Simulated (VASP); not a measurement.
Sb:

```
CELL_PARAMETERS angstrom
0.00000 3.40000 3.40000
3.40000 0.00000 3.40000
3.40000 3.40000 0.00000
ATOMIC_POSITIONS crystal
Sb 0.00000 0.00000 0.00000
Sb 0.25000 0.25000 0.25000
```

This isn't the form of Sb at room conditions, which is rhombohedral.

- Program: VASP 6.6.1
- Task: relaxation of cell and atoms
- Functional: r2SCAN
- Potentials or basis: VASP PAW PBE potentials, release 64 (Sb)
- Cutoff: 550 eV
- k mesh: 5 × 5 × 5
- Occupations: fermi-dirac, width 0.1 eV
- Spin: no spin polarisation

At the start: pressure 2.2 GPa; volume 39.30 Å³/atom.

Q: How do energy, volume and symmetry change on relaxing?

A: Over 3 steps the energy falls by 14.8 meV/atom and the volume is 41.57 Å³/atom (+5.8 %); space group Fd-3m (No. 227, to 0.1 Å) before and after.

Step by step:
| step | energy change (eV) | largest force (eV/Å) | pressure (GPa) | volume (Å³) |
| --- | --- | --- | --- | --- |
| 1 | 0.0000 | 0.0000 | 2.19 | 78.61 |
| 2 | -0.0258 | 0.0000 | -0.69 | 84.89 |
| 3 | -0.0296 | 0.0000 | 0.01 | 83.14 |

Final structure:
```xyz
2
Lattice="0.0000 3.4641 3.4641 3.4641 0.0000 3.4641 3.4641 3.4641 0.0000" Properties=species:S:1:pos:R:3 pbc="T T T"
Sb    0.0000    0.0000    0.0000
Sb    1.7320    1.7320    1.7320
```

Caveat: the PAW data sets were made with another functional, which shifts forces and pressure a little.

The r2SCAN cell relaxation behind this (2 atoms in its input) took 2.4 min on one MPI rank of Intel Xeon (Emerald Rapids). Launch command: `mpirun -np 1 vasp_std > vasp.out`. The host was shared with other jobs.
